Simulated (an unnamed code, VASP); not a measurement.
## P: VASP beside the unnamed code

```
CELL_PARAMETERS angstrom
3.41574 0.00000 0.00000
0.00000 36.26974 0.00000
0.00000 0.00000 4.08196
ATOMIC_POSITIONS crystal
P 0.00000 0.96969 0.58262
P 0.00000 0.03031 0.41738
P 0.50000 0.03031 0.08262
P 0.50000 0.96969 0.91738
```

Change from the starting cell: strain +0.040 along x and y, -0.080 along z, atoms carried along.

Alike in both runs: task single point; functional PBEsol; k mesh 8 × 1 × 6; occupations gaussian, width 0.05 eV; no spin polarisation.

```csv
,VASP,unnamed code
version,VASP 6.6.1,unnamed code
potentials or method,"VASP PAW PBE potentials, release 64 (P)","scalar-relativistic, plane waves, PAW"
plane-wave cutoff (eV),520,420
valence electrons in the cell,20,20
```

VASP gave:

```
gap on the k mesh at the Fermi level (eV) : none
rms of the force components (eV/Å)        : 0.631
```

Task: Which values does the unnamed code return?

Result: gap on the k mesh at the Fermi level (eV): none; rms of the force components (eV/Å): 0.633.

VASP's potentials were made for PBE, not for PBEsol. Atom by atom the forces differ by 0.013 eV/Å (rms over components). A gap of «none» marks a metal or a gap that the smearing closes.

Time and hardware:

|  | VASP | unnamed code |
| --- | --- | --- |
| wall time | not given | 4 s |
| run on | 1 core | 2 threads |
| processor | Intel Xeon Platinum 8488C (Sapphire Rapids) | AMD EPYC 7R43 (Zen 3) |
| launch command | `mpirun -np 1 vasp_std > vasp.out` | `dft run input.yaml --threads 2 --pin off --max-ram 5120MiB --backend cpu --events-out ev --progress --plain --runs-dir out` |

Each run was timed once on a host shared with other jobs, which can slow it. A run may also have computed things that aren't shown. The unnamed code was a development build. These times show the scale of the cost.
